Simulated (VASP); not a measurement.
A run of VASP 6.6.1:

INCAR

```
SYSTEM = Fe
PREC     = Accurate       ! precision mode
ENCUT    = 520            ! plane-wave cutoff, eV
EDIFF    = 1E-6           ! SCF threshold, eV
ISMEAR   = -1             ! smearing method
SIGMA    = 0.05           ! smearing width, eV
LREAL    = .False.        ! projectors in reciprocal space
LASPH    = .True.         ! aspherical terms in the spheres
NELM     = 150            ! most SCF steps
ALGO     = Normal         ! electronic algorithm
ISIF     = 2              ! what is computed and relaxed
LWAVE    = .False.        ! write WAVECAR
LCHARG   = .True.         ! write CHGCAR
ISPIN    = 2              ! spin polarisation
MAGMOM   = 3              ! initial moments
LORBIT   = 11             ! projections on sites
LMAXMIX  = 4              ! l up to which the mixer works
GGA      = PS             ! functional
IVDW     = 12             ! dispersion correction
LELF     = .True.         ! ELF
LVHAR    = .True.       
NBANDS   = 14             ! bands
```

KPOINTS

```
regular mesh
0
Gamma
  13 13 13
  0 0 0
```

The input POSCAR:

```
Fe
1.0
    0.0000000000      1.9567208128      1.9568981664
    1.3840216465      0.0000000000      1.9568981664
    1.3840216465      1.9567208128      0.0000000000
Fe
1
Direct
    0.0000000000      0.0000000000      0.0000000000
```

Potentials or basis: VASP PAW PBE potentials, release 64 (Fe).

Launch:

```console
$ cat potpaw_PBE.64/Fe/POTCAR > POTCAR
$ mpirun -np 1 vasp_std > vasp.out
```

Hardware: 1 thread of Intel(R) Xeon(R) Platinum 8559C (Emerald Rapids) (shared host).

Estimate the wall time of this run.

Run time: 53 s on 1 thread of Intel(R) Xeon(R) Platinum 8559C (Emerald Rapids), on a shared host, peak memory 0.21 GiB. Counts: scf iterations 13, k points 343.
